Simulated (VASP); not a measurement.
Wanted: the native input for a VASP 6.6.1 run.

```
Task                   : single point
Functional             : PBE
Potentials or basis    : VASP PAW PBE potentials, release 64 (In_d, H)
Cutoff                 : 520 eV
k mesh                 : 12 × 12 × 6
Occupations            : gaussian, width 0.1 eV
Spin                   : no spin polarisation
Dipole correction      : no
Further INCAR settings : ALGO = Normal; EDIFF = 1e-06; NBANDS = 28
```

The structure of In3H2 lies in POSCAR:

```
In3H2
1.0
    3.5715708569      0.0000000000      0.0000000000
   -1.7857854285      3.0930710935      0.0000000000
    0.0000000000      0.0000000000      8.5233220396
In H
3 2
Direct
    0.0000000000      0.0000000000      0.0000000000
    0.3333333333      0.6666666667      0.6556537624
    0.6666666667      0.3333333333      0.3443462376
    0.3333333333      0.6666666667      0.2509375573
    0.6666666667      0.3333333333      0.7490624427
```

The input as run:

INCAR

```
SYSTEM = In3H2
  PREC = Accurate
  ENCUT = 520
  EDIFF = 1E-6
  ISMEAR = 0
  SIGMA = 0.1
  LREAL = .FALSE.
  LASPH = .TRUE.
  NELM = 80
  ALGO = Normal
  ISIF = 2
  LWAVE = .FALSE.
  LCHARG = .FALSE.
  GGA = PE
  NBANDS = 28
```

KPOINTS

```
Automatic mesh
0
G
  12 12 6
  0 0 0
```

Potentials or basis: VASP PAW PBE potentials, release 64 (In_d, H).

Run with:

```bash
$ cat potpaw_PBE.64/In_d/POTCAR potpaw_PBE.64/H/POTCAR > POTCAR
$ mpirun -np 1 vasp_std > vasp.out
```

It gave:

- Pressure: -0.1 GPa
- Band gap on the k mesh: zero (an odd number of electrons rules out a gap without spin polarisation)

Caveat: spin-orbit coupling is left out, which moves the levels of the heavy elements.

It took 2.8 min on 1 thread of Intel(R) Xeon(R) Platinum 8488C (Sapphire Rapids), on a shared host, peak memory 0.35 GiB.
